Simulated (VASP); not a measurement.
Set up this calculation in VASP 6.6.1, as the native input.

| Quantity | Value |
| --- | --- |
| Task | single point |
| Functional | PBE |
| Potentials or basis | VASP PAW PBE potentials, release 64 (Sb) |
| Cutoff | 520 eV |
| k mesh | 39 × 39 × 39 |
| Occupations | fermi-dirac, width 0.0612256 eV |
| Spin | no spin polarisation |
| Dipole correction | no |
| Further INCAR settings | ALGO = Normal; EDIFF = 1e-06; NBANDS = 8 |

The structure of Sb lies in POSCAR:

```
Sb
1.0
    0.0000000000      2.4270403772      2.4270403772
    2.4270403772      0.0000000000      2.4270403772
    2.4270403772      2.4270403772      0.0000000000
Sb
1
Direct
    0.0000000000      0.0000000000      0.0000000000
```

This isn't the form of Sb at room conditions, which is rhombohedral.

These files were run (other wordings do the same):

INCAR

```
PREC = Accurate
ENCUT = 520
EDIFF = 1E-6
ISMEAR = -1
SIGMA = 0.06122561905347299
LREAL = False
LASPH = True
NELM = 60
ALGO = Normal
ISIF = 2
LWAVE = False
LCHARG = True
GGA = PE
LELF = True
LVHAR = True
NBANDS = 8
```

KPOINTS

```
Automatic mesh
0
Gamma
  39 39 39
```

Potentials or basis: VASP PAW PBE potentials, release 64 (Sb).

Command:

```console
$ cat potpaw_PBE.64/Sb/POTCAR > POTCAR
$ mpirun -np 1 vasp_std > vasp.out
```

Results of the run:

The pressure is -2.3 GPa and the band gap on the k mesh is zero (an odd number of electrons rules out a gap without spin polarisation).

Caveat: spin-orbit coupling is left out, which moves the levels of the heavy elements; an odd number of electrons without spin polarisation forces a metal; a magnetic or distorted state may lie lower.

It took 120 s on 1 thread of Intel(R) Xeon(R) 6975P-C (Granite Rapids), on a shared host, peak memory 0.45 GiB.
